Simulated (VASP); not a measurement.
A run of VASP 6.6.1:

The input POSCAR:

```
SnC3
1.0
    2.9788882431      0.0000000000      0.0000000000
    0.0000000000      2.9788882431      0.0000000000
    0.0000000000      0.0000000000      4.6435166754
C Sn
3 1
Direct
    0.5000000000      0.0000000000      0.8203632750
    0.5000000000      0.5000000000      0.0000000000
    0.0000000000      0.5000000000      0.1796367250
    0.0000000000      0.0000000000      0.5000000000
```

INCAR.step1

```
ALGO = Normal ; EDIFF = 1E-8
ENCUT = 500 ; GGA = CA
ISMEAR = 0 ; LASPH = True
LCHARG = False ; LREAL = False
LWAVE = True ; NELM = 60
PREC = Accurate ; SIGMA = 0.01
```

The input INCAR.step2:

```
ALGO = Exact ; EDIFF = 1E-8
ENCUT = 500 ; GGA = CA
ISMEAR = 0 ; ISTART = 1
LASPH = True ; LCHARG = False
LOPTICS = True ; LREAL = False
LWAVE = True ; NBANDS = 43
NELM = 1 ; PREC = Accurate
SIGMA = 0.01
```

File INCAR.step3:

```
ALGO = EVGW0 ; EDIFF = 1E-8
ENCUT = 500 ; ENCUTGW = 60
GGA = CA ; ISMEAR = 0
ISTART = 1 ; LASPH = True
LCHARG = False ; LREAL = False
LWAVE = False ; NBANDS = 43
NBANDSGW = 21 ; NELMGW = 1
NOMEGA = 48 ; PREC = Accurate
PRECFOCK = Fast ; SIGMA = 0.01
```

KPOINTS

```
k-points
0
Gamma
  4 4 4
```

Potentials or basis: VASP PAW LDA potentials, release 64 (C_GW, Sn_d_GW).

Run with:

```console
$ cat potpaw_LDA.64/C_GW/POTCAR potpaw_LDA.64/Sn_d_GW/POTCAR > POTCAR
$ cp INCAR.step1 INCAR
$ mpirun -np 1 vasp_std > vasp.out
$ cp INCAR.step2 INCAR
$ mpirun -np 1 vasp_std > vasp.out
$ cp INCAR.step3 INCAR
$ mpirun -np 1 vasp_std > vasp.out
```

Hardware: 1 thread of Intel Xeon 8259CL (shared host).

Task: How long does it take, and how much memory?

Result: Run time: 8.2 min on 1 thread of Intel Xeon 8259CL, on a shared host, peak memory 0.57 GiB. Counts: k points 18.
